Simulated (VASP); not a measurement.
InSe: relaxation of shape and atoms at fixed volume with PBE+D4

InSe:

```
In Se
1.0
     5.90363   -2.05548    0.01780
     5.90363    2.05548    0.01780
    -1.59627    0.00000    4.17421
In Se
2 2
Direct
  0.88500 0.88500 0.02056
  0.11500 0.11500 0.97944
  0.65315 0.65315 0.63365
  0.34685 0.34685 0.36635
```

```yaml
Program: VASP 6.6.1
Task: relaxation of shape and atoms at fixed volume
Functional: PBE
Dispersion: D4
Potentials_or_basis: VASP PAW PBE potentials, release 64 (In_d, Se)
Cutoff: 600 eV
k_mesh: 6 × 6 × 6
Occupations: gaussian, width 0.05 eV
Spin: no spin polarisation
Dipole_correction: no
Further_INCAR_settings: ALGO = Normal; EDIFF = 1e-06; IBRION = 2; EDIFFG = -0.01; NSW = 60; ISIF = 4
```

```yaml
Energy_gained_by_relaxing: 1.3 meV/atom
Ionic_steps: 18
Pressure_after_relaxing: 0.5 GPa
Largest_force_after_relaxing: 0.004 eV/Å
Band_gap_on_the_k_mesh: 0.60 eV (least direct gap 1.06 eV)
Dispersion_energy_per_atom: -0.378 eV
```

Forces on the atoms (eV/Å):
```
In   0.000  0.000 -0.001
In   0.000  0.000  0.001
Se  -0.003  0.000  0.002
Se   0.003  0.000 -0.002
```

Step by step:
```csv
step,energy change (eV),largest force (eV/Å),pressure (GPa),volume (Å³)
1,0.0000,0.1381,1.30,101.42
2,-0.0021,0.0720,1.07,101.42
3,-0.0026,0.0810,0.90,101.42
4,-0.0040,0.0417,0.76,101.42
5,-0.0042,0.0235,0.68,101.42
6,-0.0042,0.0199,0.66,101.42
7,-0.0044,0.0158,0.66,101.42
8,-0.0046,0.0173,0.65,101.42
9,-0.0047,0.0206,0.62,101.42
10,-0.0047,0.0223,0.61,101.42
11,-0.0049,0.0201,0.60,101.42
12,-0.0051,0.0148,0.55,101.42
13,-0.0052,0.0116,0.48,101.42
14,-0.0052,0.0109,0.51,101.42
15,-0.0053,0.0160,0.50,101.42
16,-0.0054,0.0179,0.50,101.42
17,-0.0054,0.0107,0.53,101.42
18,-0.0054,0.0036,0.52,101.42
```

Final structure:
```xyz
4
Lattice="5.9564 -2.0674 0.0370 5.9564 2.0674 0.0370 -1.5969 0.0000 4.1083" Properties=species:S:1:pos:R:3 pbc="T T T"
In   10.5147    0.0000    0.1110
In   -0.1988    0.0000    4.0713
Se    6.7552    0.0000    2.6328
Se    3.5606    0.0000    1.5495
```

Levels at points of the mesh, in eV from the valence-band top:
```
           k point  band 15  band 16  band 17  band 18  band 19  band 20  band 21  band 22  band 23
(0.00, 0.00, 0.00)    -3.70    -2.67    -2.48    -1.91    -1.67     2.40     3.66     4.22     5.07
(0.50, 0.00, 0.00)    -2.45    -2.00    -1.59    -1.54    -0.83     1.62     2.53     3.14     3.39
(0.50, 0.50, 0.00)    -2.97    -2.61    -1.26    -1.03    -0.55     0.77     2.39     2.95     4.88
(0.00, 0.00, 0.50)    -1.98    -1.86    -1.85    -1.27    -0.19     0.86     2.54     3.21     3.34
(0.50, 0.00, 0.50)    -4.14    -3.56    -2.89    -2.56    -2.15     1.77     3.18     4.24     4.52
(0.50, 0.50, 0.50)    -2.63    -1.62    -1.56    -1.45    -0.25     1.90     2.97     2.98     3.57
```

Run time: 28 min on 1 thread of AMD EPYC 7R13 Processor (Zen 3), with other jobs on the host, peak memory 0.39 GiB.

Caveat: spin-orbit coupling is left out, which moves the levels of the heavy elements. A k mesh can miss the band edges.
